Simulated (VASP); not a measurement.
SnO2, 3 atoms in the cell. Symmetry: I4/mmm, No. 139, tetragonal system. The conventional cell has a = 3.637 Å, b = 3.637 Å, c = 5.052 Å, α = 90.00°, β = 90.00°, γ = 90.00°. Within 2.9 Å of Sn (site symmetry 4/mmm) lie 8 O at 2.21 Å. O (site symmetry -4m2) has 4 Sn at 2.21 Å and 6 O at 2.53 to 2.57 Å within 2.9 Å.  This cell differs from its parent crystal: epitaxial xy strain +1.5%.

```yaml
Program: VASP 6.6.1
Task: single point
Functional: HSE06
Potentials_or_basis: VASP PAW PBE potentials, release 64 (Sn_d, O)
Cutoff: 520 eV
k_mesh: 6 × 6 × 6
Occupations: fermi-dirac, width 0.02 eV
Spin: no spin polarisation
Dipole_correction: no
Grid_for_exact_exchange_PRECFOCK: Normal
Further_INCAR_settings: ALGO = Normal; EDIFF = 1e-06; NBANDS = 20
Share_of_exact_exchange: 0.25
Screening_parameter: 0.2079 1/Å
```

Potentials or basis: VASP PAW PBE potentials, release 64 (Sn_d, O).

Launch:

```sh
$ cat potpaw_PBE.64/Sn_d/POTCAR potpaw_PBE.64/O/POTCAR > POTCAR
$ cp INCAR.step1 INCAR
$ mpirun -np 4 vasp_std > vasp.out
$ cp INCAR.step2 INCAR
$ mpirun -np 4 vasp_std > vasp.out
```

Hardware: 4 MPI ranks on Oxide Virtual Turin-like Processor (shared host).

Question: How long does it take, and how much memory?

Answer: Run time: 93 min on 4 MPI ranks on Oxide Virtual Turin-like Processor, with other jobs on the host, peak memory 0.26 GiB a rank. Counts: k points 30.
